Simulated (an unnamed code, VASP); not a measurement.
# ZnS: VASP beside the unnamed code

The input INCAR:

```
  ALGO = Normal
  EDIFF = 1E-7
  EDIFFG = -0.008
  ENCUT = 520
  GGA = PE
  IBRION = 2
  ISIF = 2
  ISMEAR = 0
  LASPH = True
  LCHARG = False
  LREAL = False
  LWAVE = False
  NELM = 60
  NSW = 60
  PREC = Accurate
  SIGMA = 0.02
```

KPOINTS

```
k-points
0
Gamma
  12 12 4
```

File POSCAR:

```
ZnS
1.0
    3.8825075997      0.0000000000      0.0000000000
   -1.9412537999      3.3623502118      0.0000000000
    0.0000000000      0.0000000000      6.3676894837
Zn S
2 2
Direct
    0.3333333333      0.6666666667      0.0002666736
    0.6666666667      0.3333333333      0.5002666736
    0.3333333333      0.6666666667      0.3747333264
    0.6666666667      0.3333333333      0.8747333264
```

Input for the unnamed code:

```yaml
crystal:
  lattice:
    - [3.8825075997, 0.0, 0.0]
    - [-1.9412537999, 3.3623502118, 0.0]
    - [0.0, 0.0, 6.3676894837]
  atoms:
    - { symbol: Zn, position: [0.3333333333, 0.6666666667, 0.0002666736] }
    - { symbol: Zn, position: [0.6666666667, 0.3333333333, 0.5002666736] }
    - { symbol: S, position: [0.3333333333, 0.6666666667, 0.3747333264] }
    - { symbol: S, position: [0.6666666667, 0.3333333333, 0.8747333264] }
basis:
  ecutwfc: 420
kpoints:
  mp_grid: { grid: [12, 12, 4] }
hamiltonian:
  xc: pbe
scf:
  occupations: { method: gaussian, width: 0.02 }
output:
  forces: true
  stress: true
  eigenvalues: true
relax:
  adjacent_minimum: "off"
  f_tol: 0.008
  max_steps: 40
```

Change from the starting cell: equal strain along all axes, cell held, atoms relaxed: +1.0 %.

Alike in both runs: task relaxation of the atoms; functional PBE; k mesh 12 × 12 × 4; occupations gaussian, width 0.02 eV; no spin polarisation.

|  | VASP | unnamed code |
| --- | --- | --- |
| version | VASP 6.6.1 | unnamed code |
| potentials or method | VASP PAW PBE potentials, release 64 (Zn, S) | scalar-relativistic, plane waves, PAW |
| plane-wave cutoff (eV) | 520 | 420 |
| valence electrons in the cell | 36 | 36 |

|  | VASP | unnamed code | unnamed code less VASP |
| --- | --- | --- | --- |
| gap on the k mesh at the Fermi level, each at its own relaxed structure (eV) | 1.95 | 1.95 | -0.002 |

The unnamed code's warnings: stress scf threshold loose.

Noted on VASP's run: the relaxation stopped at its first step, so nothing moved.

Run times:

|  | VASP | unnamed code |
| --- | --- | --- |
| wall time | not given | 7.5 s |
| run on | 1 core | 1 thread |
| processor | Intel Xeon 6975P-C (Granite Rapids) | Intel Xeon 6975P-C (Granite Rapids) |
| launch command | `mpirun -np 1 vasp_std > vasp.out` | `dft run input.yaml --threads 1 --pin off --max-ram 2560MiB --backend cpu --events-out ev --progress --plain --runs-dir out` |

Each run was timed once on a shared host, so it is rough. The unnamed code's time covers its whole relaxation, of 2 steps. The unnamed code was a development build.
